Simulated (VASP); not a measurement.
# MoS2 (CdI2 type) (P-3m1) in VASP: further runs, part 2 of 2

VASP 6.6.1. The steps go on from the part before.

## (3) Electric field gradients, PBE

Contents of INCAR:

```
PREC = Accurate
ENCUT = 520
EDIFF = 1E-8
ISMEAR = -1
SIGMA = 0.03
LREAL = F
LASPH = T
NELM = 60
ALGO = Normal
ISIF = 2
LWAVE = F
LCHARG = F
GGA = PE
LEFG = T
NBANDS = 20
```

Contents of KPOINTS:

```
Automatic mesh
0
Gamma
  11 11 6
```

Contents of POSCAR:

```
MoS2
1.0
    3.1920441918      0.0000000000      0.0000000000
   -1.5960220959      2.7643913601      0.0000000000
    0.0000000000      0.0000000000      6.8836512172
Mo S
1 2
Direct
    0.0000000000      0.0000000000      0.0000000000
    0.3333333333      0.6666666667      0.2302442752
    0.6666666667      0.3333333333      0.7697557248
```

Potentials or basis: VASP PAW PBE potentials, release 64 (Mo_sv, S).

The run is started by

```bash
cat potpaw_PBE.64/Mo_sv/POTCAR potpaw_PBE.64/S/POTCAR > POTCAR
mpirun -np 1 vasp_std > vasp.out
```

OUTCAR:

```text
PREC = Accurate
   ENCUT = 520
   EDIFF = 1E-8
   ISMEAR = -1
   LREAL = F
   LASPH = T
   NELM = 60
   ISIF = 2
   GGA = PE

 ion  position               nearest neighbor table
   1  0.000  0.000  0.000-   2 2.43   3 2.43   2 2.43   3 2.43   3 2.43   2 2.43
   2  0.333  0.667  0.230-   1 2.43   1 2.43   1 2.43
   3  0.667  0.333  0.770-   1 2.43   1 2.43   1 2.43

  LATTYP: Found a hexagonal cell.
 ALAT       =     3.1920441918
 C/A-ratio  =     2.1565024804

  Lattice vectors:

 A1 = (   3.1920441918,   0.0000000000,   0.0000000000)
 A2 = (  -1.5960220959,   2.7643913601,   0.0000000000)
 A3 = (   0.0000000000,   0.0000000000,   6.8836512172)

Analysis of symmetry for initial positions (statically):
=====================================================================
 Subroutine PRICEL returns:
 Original cell was already a primitive cell.

 Routine SETGRP: Setting up the symmetry group for a
 hexagonal supercell.

[... 746 lines left out ...]

 POSITION                                       TOTAL-FORCE (eV/Angst)
 -----------------------------------------------------------------------------------
      0.00000      0.00000      0.00000         0.000000      0.000000      0.000000
     -0.00000      1.84293      1.58492         0.000000      0.000000     -0.006973
      1.59602      0.92146      5.29873        -0.000000     -0.000000      0.006973
 -----------------------------------------------------------------------------------
    total drift:                                0.000000      0.000000      0.000000

  FREE ENERGIE OF THE ION-ELECTRON SYSTEM (eV)
  ---------------------------------------------------
  free  energy   TOTEN  =       -21.0217118323 eV

  energy  without entropy=      -21.0165682323  energy(sigma->0) =      -21.01914003

 Electric field gradients (V/A^2)
---------------------------------------------------------------------
 ion       V_xx      V_yy      V_zz      V_xy      V_xz      V_yz
---------------------------------------------------------------------
   1      47.042    47.041   -94.083    -0.001     0.000    -0.000
   2      24.970    24.970   -49.940     0.001     0.000    -0.000
   3      24.970    24.970   -49.940     0.001     0.000    -0.000
---------------------------------------------------------------------

 Electric field gradients after diagonalization (V/A^2)
 (convention: |V_zz| > |V_xx| > |V_yy|)
----------------------------------------------------------------------
 ion       V_xx      V_yy      V_zz     asymmetry (V_yy - V_xx)/ V_zz
----------------------------------------------------------------------
   1      47.043    47.041   -94.083       0.000
   2      24.971    24.969   -49.940       0.000
   3      24.971    24.969   -49.940       0.000
----------------------------------------------------------------------

           NMR quadrupolar parameters

 Cq : quadrupolar parameter    Cq=e*Q*V_zz/h
 eta: asymmetry parameters     (V_yy - V_xx)/ V_zz
 Q  : nuclear electric quadrupole moment in mb (millibarn)
----------------------------------------------------------------------
 ion       Cq(MHz)       eta       Q (mb)
----------------------------------------------------------------------
   1      -0.227       0.000       1.000
   2      -0.121       0.000       1.000
   3      -0.121       0.000       1.000
----------------------------------------------------------------------
```

OSZICAR:

```text
N       E                     dE             d eps       ncg     rms          rms(c)
DAV:   1     0.187354601015E+03    0.18735E+03   -0.13326E+04  3384   0.121E+03
DAV:   2    -0.148096673922E+02   -0.20216E+03   -0.19701E+03  4156   0.312E+02
DAV:   3    -0.225774623248E+02   -0.77678E+01   -0.76893E+01  4200   0.573E+01
DAV:   4    -0.226801251676E+02   -0.10266E+00   -0.10251E+00  4136   0.686E+00
DAV:   5    -0.226820139877E+02   -0.18888E-02   -0.18886E-02  4236   0.888E-01    0.224E+01
DAV:   6    -0.216912540533E+02    0.99076E+00   -0.16741E+01  3492   0.216E+01    0.951E+00
DAV:   7    -0.212016935328E+02    0.48956E+00   -0.77632E+00  3464   0.140E+01    0.599E+00
DAV:   8    -0.210214745340E+02    0.18022E+00   -0.98128E-01  3688   0.535E+00    0.178E+00
DAV:   9    -0.210236136429E+02   -0.21391E-02   -0.36047E-02  3864   0.115E+00    0.673E-01
DAV:  10    -0.210218769186E+02    0.17367E-02   -0.20617E-02  3708   0.849E-01    0.181E-01
DAV:  11    -0.210217461087E+02    0.13081E-03   -0.99505E-04  3820   0.204E-01    0.756E-02
DAV:  12    -0.210216903072E+02    0.55802E-04   -0.18413E-04  3884   0.806E-02    0.413E-02
DAV:  13    -0.210217131056E+02   -0.22798E-04   -0.11756E-04  3504   0.643E-02    0.159E-02
DAV:  14    -0.210217115620E+02    0.15436E-05   -0.84448E-06  4000   0.179E-02    0.783E-03
DAV:  15    -0.210217118055E+02   -0.24341E-06   -0.30000E-06  3580   0.993E-03    0.241E-03
DAV:  16    -0.210217117783E+02    0.27204E-07   -0.31083E-07  4036   0.345E-03    0.184E-03
DAV:  17    -0.210217118241E+02   -0.45859E-07   -0.14917E-08  3072   0.930E-04    0.710E-04
DAV:  18    -0.210217118323E+02   -0.82091E-08   -0.30171E-09  2448   0.408E-04
   1 F= -.21021712E+02 E0= -.21019140E+02  d E =-.514360E-02
```

Wall time 4.6 min (1 thread of AMD EPYC 7R13, shared host); peak memory 0.21 GiB.

What came out:

```
Free energy                             : -21.0217 eV
Pressure                                : -0.1 GPa
Largest force                           : 0.007 eV/Å
Band gap on the k mesh                  : zero (bands 13 and 14 overlap by 0.43 eV)
Largest electric field gradient by atom : Mo -94.1; S -49.9 V/Å²
```

Forces on the atoms (eV/Å):
```
Mo   0.000  0.000  0.000
S    0.000  0.000 -0.007
S    0.000  0.000  0.007
```

Electric field gradients, principal values (V/Å²):
```csv
atom,least,middle,greatest (by size)
1 Mo,47.041,47.043,-94.083
2 S,24.969,24.971,-49.940
3 S,24.969,24.971,-49.940
```

Caveat: without QUAD_EFG the Cq values of the log hold for a quadrupole moment of 1 mb, not for the nuclei; this functional lacks dispersion, which binds layers or chains, so the pressure and a relaxed spacing across them are unreliable.

## (4) Single point, PBE

POSCAR is that of step 3.

Contents of INCAR.step1:

```
SYSTEM = MoS2
PREC = Accurate ; ENCUT = 520
EDIFF = 1E-6 ; ISMEAR = -1
SIGMA = 0.03 ; LREAL = .FALSE.
LASPH = .TRUE. ; NELM = 100
ALGO = Normal ; ISIF = 2
LWAVE = .FALSE. ; LCHARG = .TRUE.
LMAXMIX = 4 ; GGA = PE
NBANDS = 20
```

Contents of KPOINTS.step1:

```
regular mesh
0
G
  11 11 6
  0 0 0
```

Contents of INCAR.step2:

```
SYSTEM = MoS2
PREC = Accurate ; ENCUT = 520
EDIFF = 1E-6 ; ISMEAR = -5
SIGMA = 0.03 ; LREAL = .FALSE.
LASPH = .TRUE. ; NELM = 100
ALGO = Normal ; ISIF = 2
LWAVE = .FALSE. ; LCHARG = .FALSE.
LMAXMIX = 4 ; GGA = PE
LORBIT = 11 ; NBANDS = 20
NEDOS = 1001 ; ICHARG = 11
```

Contents of KPOINTS.step2:

```
regular mesh
0
G
  17 17 9
  0 0 0
```

Potentials or basis: VASP PAW PBE potentials, release 64 (Mo_sv, S).

The run is started by

```bash
cat potpaw_PBE.64/Mo_sv/POTCAR potpaw_PBE.64/S/POTCAR > POTCAR
cp INCAR.step1 INCAR
cp KPOINTS.step1 KPOINTS
mpirun -np 1 vasp_std > vasp.out
cp INCAR.step2 INCAR
cp KPOINTS.step2 KPOINTS
mpirun -np 1 vasp_std > vasp.out
```

OUTCAR:

```text
SYSTEM = MoS2
   PREC = Accurate
   ENCUT = 520
   EDIFF = 1E-6
   ISMEAR = -5
   LREAL = .FALSE.
   LASPH = .TRUE.
   NELM = 100
   ISIF = 2
   GGA = PE
   LORBIT = 11
   ICHARG = 11

 ion  position               nearest neighbor table
   1  0.000  0.000  0.000-   2 2.43   3 2.43   2 2.43   3 2.43   3 2.43   2 2.43
   2  0.333  0.667  0.230-   1 2.43   1 2.43   1 2.43
   3  0.667  0.333  0.770-   1 2.43   1 2.43   1 2.43

  LATTYP: Found a hexagonal cell.
 ALAT       =     3.1920441918
 C/A-ratio  =     2.1565024804

  Lattice vectors:

 A1 = (   3.1920441918,   0.0000000000,   0.0000000000)
 A2 = (  -1.5960220959,   2.7643913601,   0.0000000000)
 A3 = (   0.0000000000,   0.0000000000,   6.8836512172)
[... 746 lines left out ...]
  in kB        1.9745187      1.9745187     -0.0768016      0.0000000      0.0000000      0.0000000
  external PRESSURE =       1.2907453 kB  Pullay stress =       0.0000000 kB

 VOLUME and BASIS-vectors are now :
 -----------------------------------------------------------------------------
  energy-cutoff  :      520.00
  volume of cell :       60.74
      direct lattice vectors                 reciprocal lattice vectors
     3.192044192  0.000000000  0.000000000     0.313278871  0.180871640  0.000000000
    -1.596022096  2.764391360  0.000000000     0.000000000  0.361743281  0.000000000
     0.000000000  0.000000000  6.883651217     0.000000000  0.000000000  0.145271741

 POSITION                                       TOTAL-FORCE (eV/Angst)
 -----------------------------------------------------------------------------------
      0.00000      0.00000      0.00000         0.000000      0.000000      0.000000
     -0.00000      1.84293      1.58492        -0.000000      0.000000     -0.035253
      1.59602      0.92146      5.29873         0.000000     -0.000000      0.035253
 -----------------------------------------------------------------------------------
    total drift:                               -0.000000     -0.000000      0.000000

  FREE ENERGIE OF THE ION-ELECTRON SYSTEM (eV)
  ---------------------------------------------------
  free  energy   TOTEN  =       -21.0226495236 eV

  energy  without entropy=      -21.0226495236  energy(sigma->0) =      -21.02264952

 total charge

# of ion       s       p       d       tot
------------------------------------------
    1        2.287   6.210   3.883  12.380
    2        1.366   2.317   0.000   3.683
    3        1.366   2.317   0.000   3.683
--------------------------------------------------
tot          5.019  10.843   3.883  19.745
```

OUTCAR.step1:

```text
SYSTEM = MoS2
   PREC = Accurate
   ENCUT = 520
   EDIFF = 1E-6
   ISMEAR = -1
   LREAL = .FALSE.
   LASPH = .TRUE.
[... 776 lines left out ...]
      0.00000      0.00000      0.00000         0.000000      0.000000      0.000000
     -0.00000      1.84293      1.58492        -0.000000      0.000000     -0.006883
      1.59602      0.92146      5.29873        -0.000000     -0.000000      0.006883
 -----------------------------------------------------------------------------------
    total drift:                                0.000000      0.000000      0.000000

  FREE ENERGIE OF THE ION-ELECTRON SYSTEM (eV)
  ---------------------------------------------------
  free  energy   TOTEN  =       -21.0217118066 eV

  energy  without entropy=      -21.0165685706  energy(sigma->0) =      -21.01914019
```

It took 9.6 min on 1 thread of AMD EPYC 7R13, shared host; peak memory 0.36 GiB.

What came out:

* Valence electrons inside the program's atomic spheres: Mo 12.38; S 3.68

Levels at points of the mesh, in eV from the Fermi level:
```tsv
k point	band 11	band 12	band 13	band 14	band 15	band 16
(0.00, 0.00, 0.00)	-1.24	-0.94	-0.94	-0.24	-0.24	3.12
```

Caveat: this functional lacks dispersion, which binds layers or chains, so the pressure and a relaxed spacing across them are unreliable.
